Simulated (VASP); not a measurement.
# AlCr2C (P6_3/mmc) in VASP: a series of runs

AlCr2C is run at these levels: PBEsol; tasks: single point.

Program: VASP 6.6.1. These are calculated values, not measurements. Logs are shortened: lines on timing, memory, paths and dates and some standing lists are left out, and cuts for length are marked.

### 1 The cell of the first run

The structure is hexagonal, space group P6_3/mmc (No. 194). Conventional cell: a = 2.842 Å, b = 2.842 Å, c = 12.704 Å, α = 90.00°, β = 90.00°, γ = 120.00°. Al (site symmetry -6m2) has 6 Cr at 2.68 Å and 6 Al at 2.84 Å and 6 C at 3.57 Å within 3.6 Å. Cr (site symmetry 3m) has 3 C at 1.95 Å and 3 Cr at 2.68 Å and 3 Al at 2.68 Å within 2.7 Å. C (site symmetry -3m) has 6 Cr at 1.95 Å within 2.6 Å.

### 2 Single point, PBEsol (11.11 Å³/atom)

Input file INCAR:

```
PREC = Accurate ; ENCUT = 520
EDIFF = 1E-7 ; ISMEAR = 0
SIGMA = 0.1 ; LREAL = False
LASPH = True ; NELM = 80
ALGO = Normal ; ISIF = 2
LWAVE = False ; LCHARG = False
GGA = PS ; NBANDS = 41
```

Input file KPOINTS:

```
regular mesh
0
Gamma
  12 12 4
```

Input file POSCAR:

```
AlCr2C
1.0
    2.8418496039      0.0000000000      0.0000000000
   -1.4209248020      2.4611139507      0.0000000000
    0.0000000000      0.0000000000     12.7039274082
Al Cr C
2 4 2
Direct
    0.6666666667      0.3333333333      0.2500000000
    0.3333333333      0.6666666667      0.7500000000
    0.3333333333      0.6666666667      0.4167729433
    0.6666666667      0.3333333333      0.9167729433
    0.6666666667      0.3333333333      0.5832270567
    0.3333333333      0.6666666667      0.0832270567
    0.0000000000      0.0000000000      0.5000000000
    0.0000000000      0.0000000000      0.0000000000
```

Potentials or basis: VASP PAW PBE potentials, release 64 (Al, Cr_pv, C).

Launch:

```sh
> cat potpaw_PBE.64/Al/POTCAR potpaw_PBE.64/Cr_pv/POTCAR potpaw_PBE.64/C/POTCAR > POTCAR
> mpirun -np 1 vasp_std > vasp.out
```

OUTCAR:

```text
PREC = Accurate
   ENCUT = 520
   EDIFF = 1E-7
   ISMEAR = 0
   LREAL = False
   LASPH = True
   NELM = 80
   ISIF = 2
   GGA = PS

 ion  position               nearest neighbor table
   1  0.667  0.333  0.250-   3 2.68   6 2.68   3 2.68   6 2.68   3 2.68   6 2.68
   2  0.333  0.667  0.750-   4 2.68   5 2.68   4 2.68   5 2.68   4 2.68   5 2.68
   3  0.333  0.667  0.417-   7 1.95   7 1.95   7 1.95   5 2.68   5 2.68   5 2.68   1 2.68   1 2.68
                             1 2.68
   4  0.667  0.333  0.917-   8 1.95   8 1.95   8 1.95   6 2.68   6 2.68   6 2.68   2 2.68   2 2.68
                             2 2.68
   5  0.667  0.333  0.583-   7 1.95   7 1.95   7 1.95   3 2.68   3 2.68   3 2.68   2 2.68   2 2.68
                             2 2.68
   6  0.333  0.667  0.083-   8 1.95   8 1.95   8 1.95   4 2.68   4 2.68   4 2.68   1 2.68   1 2.68
                             1 2.68
   7  0.000  0.000  0.500-   3 1.95   5 1.95   5 1.95   3 1.95   5 1.95   3 1.95
   8  0.000  0.000  0.000-   4 1.95   6 1.95   4 1.95   6 1.95   4 1.95   6 1.95

  LATTYP: Found a hexagonal cell.
 ALAT       =     2.8418496039
 C/A-ratio  =     4.4703025068

  Lattice vectors:

 A1 = (   2.8418496039,   0.0000000000,   0.0000000000)
 A2 = (  -1.4209248020,   2.4611139507,   0.0000000000)
 A3 = (   0.0000000000,   0.0000000000,  12.7039274082)

Analysis of symmetry for initial positions (statically):
=====================================================================
 Subroutine PRICEL returns:
 Original cell was already a primitive cell.

 Routine SETGRP: Setting up the symmetry group for a
 hexagonal supercell.

 Subroutine GETGRP returns: Found 24 space group operations
 (whereof 12 operations were pure point group operations)
 out of a pool of 24 trial point group operations.

The static configuration has the point symmetry D_3d.
 The point group associated with its full space group is D_6h.

Analysis of symmetry for dynamics (positions and initial velocities):
=====================================================================
 Subroutine PRICEL returns:
 Original cell was already a primitive cell.

 Routine SETGRP: Setting up the symmetry group for a
 hexagonal supercell.

 Subroutine GETGRP returns: Found 24 space group operations
 (whereof 12 operations were pure point group operations)
 out of a pool of 24 trial point group operations.

The dynamic configuration has the point symmetry D_3d.
 The point group associated with its full space group is D_6h.

 Subroutine INISYM returns: Found 24 space group operations
 (whereof 12 operations are pure point group operations),
 and found     1 'primitive' translations

----------------------------------------------------------------------------------------

                                     Primitive cell

  volume of cell :      88.8527

  direct lattice vectors                    reciprocal lattice vectors
     2.841849604  0.000000000  0.000000000     0.351883505  0.203160036  0.000000000
    -1.420924802  2.461113951  0.000000000     0.000000000  0.406320073  0.000000000
     0.000000000  0.000000000 12.703927408     0.000000000  0.000000000  0.078715815

  length of vectors
     2.841849604  2.841849604 12.703927408     0.406320073  0.406320073  0.078715815

  position of ions in fractional coordinates (direct lattice)
     0.666666667  0.333333333  0.250000000
     0.333333333  0.666666667  0.750000000
     0.333333333  0.666666667  0.416772943
     0.666666667  0.333333333  0.916772943
     0.666666667  0.333333333  0.583227057
     0.333333333  0.666666667  0.083227057
     0.000000000  0.000000000  0.500000000
     0.000000000  0.000000000  0.000000000

  ion indices of the primitive-cell ions
   primitive index   ion index
                 1           1
                 2           2
                 3           3
                 4           4
                 5           5
                 6           6
                 7           7
                 8           8

----------------------------------------------------------------------------------------

 KPOINTS: regular mesh

Automatic generation of k-mesh.
 Grid dimensions read from file:
 generate k-points for:   12   12    4

 Generating k-lattice:

  Cartesian coordinates                     Fractional coordinates (reciprocal lattice)
     0.029323625  0.016930003  0.000000000     0.083333333  0.000000000  0.000000000
     0.000000000  0.033860006  0.000000000     0.000000000  0.083333333  0.000000000
     0.000000000  0.000000000  0.019678954     0.000000000  0.000000000  0.250000000

  Length of vectors
     0.033860006  0.033860006  0.019678954

  Shift w.r.t. Gamma in fractional coordinates (k-lattice)
     0.000000000  0.000000000  0.000000000

 Subroutine IBZKPT returns following result:
 ===========================================

 Found     57 irreducible k-points:

 Following reciprocal coordinates:
            Coordinates               Weight
  0.000000  0.000000  0.000000      1.000000
  0.083333  0.000000  0.000000      6.000000
  0.166667 -0.000000  0.000000      6.000000
  0.250000  0.000000  0.000000      6.000000
  0.333333  0.000000  0.000000      6.000000
  0.416667  0.000000  0.000000      6.000000
[... 16 lines left out ...]
  0.250000  0.000000  0.250000     12.000000
  0.333333  0.000000  0.250000     12.000000
 [... further k-points ...]
   k-points           NKPTS =     57   k-points in BZ     NKDIM =     57   number of bands    NBANDS=     41
   number of dos      NEDOS =    301   number of ions     NIONS =      8
   total plane-waves  NPLWV =  55296
   dimension x,y,z NGX =    24 NGY =   24 NGZ =   96
   dimension x,y,z NGXF=    48 NGYF=   48 NGZF=  192
   ions per type =               2   4   2
   NGX,Y,Z   is equivalent  to a cutoff of  14.04, 14.04, 12.56 a.u.
   NGXF,Y,Z  is equivalent  to a cutoff of  28.08, 28.08, 25.13 a.u.
 SYSTEM =  unknown system
   PREC   = accura    normal or accurate (medium, high low for compatibility)
   ISTART =      0    job   : 0-new  1-cont  2-samecut
   ICHARG =      2    charge: 1-file 2-atom 10-const
   ISPIN  =      1    spin polarized calculation?
   LNONCOLLINEAR =      F non collinear calculations
   LSORBIT =      F    spin-orbit coupling
   LASPH  =      T    aspherical Exc in radial PAW
   ENCUT  =  520.0 eV  38.22 Ry    6.18 a.u.   5.28  5.28 23.62*2*pi/ulx,y,z
   NELM   =     80;   NELMIN=  2; NELMDL= -5     # of ELM steps
   EDIFF  = 0.1E-06   stopping-criterion for ELM
   LREAL  =      F    real-space projection
   EDIFFG = 0.1E-05   stopping-criterion for IOM
   NSW    =      0    number of steps for IOM
   IBRION =     -1    ionic relax: 0-MD 1-quasi-New 2-CG
   NFREE  =      0    steps in history (QN), initial steepest desc. (CG)
   ISIF   =      2    stress and relaxation
   ISYM   =      2    0-nonsym 1-usesym 2-fastsym
   POTIM  = 0.5000    time-step for ionic-motion
   TEBEG  =    0.0;   TEEND  =   0.0 temperature during run
   PSTRESS=    0.0 pullay stress
   NELECT =      62.0000    total number of electrons
   NUPDOWN=      -1.0000    fix difference up-down
   EMIN   =  10.00;   EMAX   =-10.00  energy-range for DOS
   EFERMI =   0.00;   METHOD = LEGACY
   ISMEAR =     0;   SIGMA  =   0.10  broadening in eV -4-tet -1-fermi 0-gaus
   EFERMI_NEDOS =   21; number of points for ismear=-14 and -15
   IALGO  =     38    algorithm
   IMIX   =      4    mixing-type and parameters
     AMIX     =   0.40;   BMIX     =  1.00
     AMIX_MAG =   1.60;   BMIX_MAG =  1.00
  volume/ion in A,a.u.               =      11.11        74.95
  Fermi-wavevector in a.u.,A,eV,Ry     =   1.452051  2.743978 28.687222  2.108451
  Thomas-Fermi vector in A             =   2.569477
   LORBIT       =      0    0 simple, 1 ext, 2 COOP (PROOUT), +10 PAW based schemes
   GGA     = PS    functional components
   LHFCALC =     F    Hartree Fock is set to
   AEXX    =    0.0000 exact exchange contribution
   IVDW    =     0    specifies the selected vdW correction
   LEPSILON=     F    determine dielectric tensor
   LRPA    =     F    only Hartree local field effects (RPA)
 non-spin polarized calculation
 Gauss-broadening in eV      SIGMA  =   0.10
  energy-cutoff  :      520.00
  volume of cell :       88.85
 maximum number of plane-waves:      2409
 NGX is ok and might be reduce to    24
   NGX = 11   NGY = 11   NGZ = 47

 number of electron      62.0000001 magnetization

 Free energy of the ion-electron system (eV)
  ---------------------------------------------------
  ext. energy  EPLUGINS =         0.00000000
  ---------------------------------------------------
  free energy    TOTEN  =       -70.22691057 eV

  energy without entropy =      -70.19501840  energy(sigma->0) =      -70.21096449

 E-fermi :   9.8165     XC(G=0): -12.5677

 val. band max:        9.7990649904   @ k =   0.1667   0.0833   0.2500
 cond. band min:       9.8214007851   @ k =   0.3333   0.0833   0.0000
 fundamental gap:      0.0223357947
 Fermi energy:         9.8164869544

 k-point     1 :       0.0000    0.0000    0.0000
  band No.  band energies     occupation
      1     -33.4408      2.00000
      2     -33.4395      2.00000
      3     -33.2197      2.00000
      4     -33.2197      2.00000
      5     -33.2197      2.00000
      6     -33.2197      2.00000
[... 33 lines left out ...]
     40      13.3156      0.00000
     41      14.7120      0.00000

 k-point     2 :       0.0833    0.0000    0.0000
  band No.  band energies     occupation
      1     -33.4367      2.00000
      2     -33.4355      2.00000
      3     -33.2425      2.00000
      4     -33.2424      2.00000
      5     -33.2266      2.00000
      6     -33.2265      2.00000
[... 33 lines left out ...]
     40      13.4933      0.00000
     41      14.8575      0.00000

 k-point     3 :       0.1667   -0.0000    0.0000
  band No.  band energies     occupation
      1     -33.4287      2.00000
      2     -33.4277      2.00000
      3     -33.2996      2.00000
      4     -33.2994      2.00000
      5     -33.2443      2.00000
      6     -33.2443      2.00000
[... 875 lines left out ...]
      2     -33.4319      2.00000
      3     -33.3703      2.00000
      4     -33.3701      2.00000
      5     -33.2671      2.00000
      6     -33.2670      2.00000
[... 33 lines left out ...]
     40      13.5715      0.00000
     41      13.8792      0.00000

 k-point    24 :       0.3333    0.0000    0.2500
  band No.  band energies     occupation
      1     -33.4694      2.00000
      2     -33.4692      2.00000
      3     -33.4289      2.00000
      4     -33.4287      2.00000
      5     -33.2888      2.00000
      6     -33.2887      2.00000
[... 33 lines left out ...]
     40      12.7980      0.00000
     41      13.0526      0.00000

 [... further k-points ...]
[... 5 lines left out ...]
  --------------------------------------------------------------------------------------
  -------------------------------------------------------------------------------------
  Total       -2.9856331     -2.9856331     -3.0210209      0.0000000      0.0000000      0.0000000
  in kB      -53.8364241    -53.8364241    -54.4745313      0.0000000      0.0000000      0.0000000
  external PRESSURE =     -54.0491265 kB  Pullay stress =       0.0000000 kB

 VOLUME and BASIS-vectors are now :
 -----------------------------------------------------------------------------
  energy-cutoff  :      520.00
  volume of cell :       88.85
      direct lattice vectors                 reciprocal lattice vectors
     2.841849604  0.000000000  0.000000000     0.351883505  0.203160036  0.000000000
    -1.420924802  2.461113951  0.000000000     0.000000000  0.406320073  0.000000000
     0.000000000  0.000000000 12.703927408     0.000000000  0.000000000  0.078715815

 POSITION                                       TOTAL-FORCE (eV/Angst)
 -----------------------------------------------------------------------------------
      1.42092      0.82037      3.17598         0.000000      0.000000     -0.000000
     -0.00000      1.64074      9.52795        -0.000000      0.000000     -0.000000
     -0.00000      1.64074      5.29465         0.000000      0.000000     -0.033008
      1.42092      0.82037     11.64662        -0.000000     -0.000000     -0.033008
      1.42092      0.82037      7.40927        -0.000000     -0.000000      0.033008
     -0.00000      1.64074      1.05731         0.000000      0.000000      0.033008
      0.00000      0.00000      6.35196        -0.000000      0.000000     -0.000000
      0.00000      0.00000      0.00000        -0.000000      0.000000     -0.000000
 -----------------------------------------------------------------------------------
    total drift:                               -0.000000      0.000000     -0.000000

  FREE ENERGIE OF THE ION-ELECTRON SYSTEM (eV)
  ---------------------------------------------------
  free  energy   TOTEN  =       -70.2269105705 eV

  energy  without entropy=      -70.1950184045  energy(sigma->0) =      -70.21096449
```

Run time: 2 min. Hardware: 1 thread of AMD EPYC 9R45 (Zen 5), shared host; peak memory 0.3 GiB.

What came out:

| Property | Result |
| --- | --- |
| Free energy | -70.2269 eV |
| Pressure | -5.4 GPa |
| Largest force | 0.033 eV/Å |
| Band gap on the k mesh | zero (bands 31 and 32 overlap by 0.86 eV) |

Forces on the atoms (eV/Å):
```
Al   0.000  0.000  0.000
Al   0.000  0.000  0.000
Cr   0.000  0.000 -0.033
Cr   0.000  0.000 -0.033
Cr   0.000  0.000  0.033
Cr   0.000  0.000  0.033
C    0.000  0.000  0.000
C    0.000  0.000  0.000
```

Caveat: the cell stands under tension; the PAW data sets were made with another functional, which shifts forces and pressure a little; the run has no spin polarisation.

### 3 Single point, PBEsol (11.43 Å³/atom)

This run uses another cell than the first one, of 11.43 Å³/atom.

Input file INCAR:

```
PREC = Accurate
ENCUT = 520
EDIFF = 1E-6
ISMEAR = 0
SIGMA = 0.1
LREAL = False
LASPH = True
NELM = 80
ALGO = Normal
ISIF = 2
LWAVE = False
LCHARG = False
GGA = PS
NBANDS = 41
```

Input file KPOINTS:

```
Automatic mesh
0
Gamma
  12 12 4
```

Input file POSCAR:

```
AlCr2C
1.0
    2.8687656346      0.0000000000      0.0000000000
   -1.4343828173      2.4844239171      0.0000000000
    0.0000000000      0.0000000000     12.8297645260
Al Cr C
2 4 2
Direct
    0.6666666667      0.3333333333      0.2500000000
    0.3333333333      0.6666666667      0.7500000000
    0.3333333333      0.6666666667      0.4179121249
    0.6666666667      0.3333333333      0.9179121249
    0.6666666667      0.3333333333      0.5820878751
    0.3333333333      0.6666666667      0.0820878751
    0.0000000000      0.0000000000      0.5000000000
    0.0000000000      0.0000000000      0.0000000000
```

Potentials or basis: VASP PAW PBE potentials, release 64 (Al, Cr_pv, C).

Launch:

```sh
> cat potpaw_PBE.64/Al/POTCAR potpaw_PBE.64/Cr_pv/POTCAR potpaw_PBE.64/C/POTCAR > POTCAR
> mpirun -np 1 vasp_std > vasp.out
```

Run time: 2 min. Hardware: 1 thread of AMD EPYC 9R45 (Zen 5), shared host; peak memory 0.3 GiB.

The run converged. Its results:

| Item | Value |
| --- | --- |
| Free energy | -70.0996 eV |
| Pressure | -10.1 GPa |
| Largest force | 0.030 eV/Å |
| Band gap on the k mesh | zero (bands 31 and 32 overlap by 0.84 eV) |

Forces on the atoms (eV/Å):
```
Al   0.000  0.000  0.000
Al   0.000  0.000  0.000
Cr   0.000  0.000 -0.030
Cr   0.000  0.000 -0.030
Cr   0.000  0.000  0.030
Cr   0.000  0.000  0.030
C    0.000  0.000  0.000
C    0.000  0.000  0.000
```

Levels at points of the mesh, in eV from the Fermi level:
```
           k point  band 28  band 29  band 30  band 31  band 32  band 33  band 34  band 35
(0.00, 0.00, 0.00)    -1.08    -1.08    -1.03    -0.20    -0.20    -0.17    -0.17     0.64
(0.50, 0.00, 0.00)    -1.90     0.12     0.35     0.38     0.44     0.71     0.72     1.16
(0.00, 0.00, 0.50)    -1.09    -1.09    -1.09    -0.18    -0.18    -0.18    -0.18     0.66
(0.50, 0.00, 0.50)    -1.92     0.26     0.26     0.39     0.39     0.72     0.72     1.17
```

Caveat: the cell stands under tension; the PAW data sets were made with another functional, which shifts forces and pressure a little; the run has no spin polarisation.
